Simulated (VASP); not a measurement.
As:

```xyz
2
Lattice="4.5664 0.0000 0.0000 -2.2832 3.9546 0.0000 0.0000 0.0000 2.8337" Properties=species:S:1:pos:R:3 pbc="T T T"
As    0.0000    2.6364    0.0000
As    2.2832    1.3182    0.0000
```

This isn't the form of As at room conditions, which is rhombohedral.

* Program: VASP 6.6.1
* Task: relaxation of cell and atoms
* Functional: PBE-based screened hybrid with 25 % exact exchange
* Potentials or basis: VASP PAW PBE potentials, release 64 (As)
* Cutoff: 600 eV
* k mesh: 4 × 4 × 5
* Occupations: fermi-dirac, width 0.05 eV
* Spin: no spin polarisation

At the start: pressure -2.8 GPa; volume 25.59 Å³/atom.

Where does the relaxation end?

Over 7 steps the energy falls by 28.5 meV/atom and the volume is 24.52 Å³/atom (-4.2 %); space group P6/mmm (No. 191, to 0.1 Å) before and after.

The path:
| step | energy change (eV) | largest force (eV/Å) | pressure (GPa) | volume (Å³) |
| --- | --- | --- | --- | --- |
| 1 | 0.0000 | 0.0001 | -2.82 | 51.17 |
| 2 | -0.0428 | 0.0003 | 1.92 | 47.83 |
| 3 | -0.0564 | 0.0002 | 0.09 | 49.00 |
| 4 | -0.0568 | 0.0002 | -0.14 | 49.15 |
| 5 | -0.0568 | 0.0002 | -0.20 | 49.19 |
| 6 | -0.0569 | 0.0001 | 0.04 | 49.00 |
| 7 | -0.0569 | 0.0001 | 0.00 | 49.04 |

Final structure:
```
CELL_PARAMETERS angstrom
4.44437 0.00000 0.00000
-2.22219 3.84894 0.00000
0.00000 0.00000 2.86660
ATOMIC_POSITIONS crystal
As 0.33333 0.66667 0.00000
As 0.66667 0.33333 0.00000
```

Caveat: the k points lie up to 0.44 Å⁻¹ apart in the final cell, too coarse for converged energies and pressures of a metal; the PAW data sets were made with another functional, which shifts forces and pressure a little.

Run time: the VASP run behind this (2 atoms in its input) took 63 min on one MPI rank of Intel Xeon Platinum 8259CL (Skylake/Cascade Lake). Command: `mpirun -np 1 vasp_std > vasp.out`. The host was shared, so the time is rough.
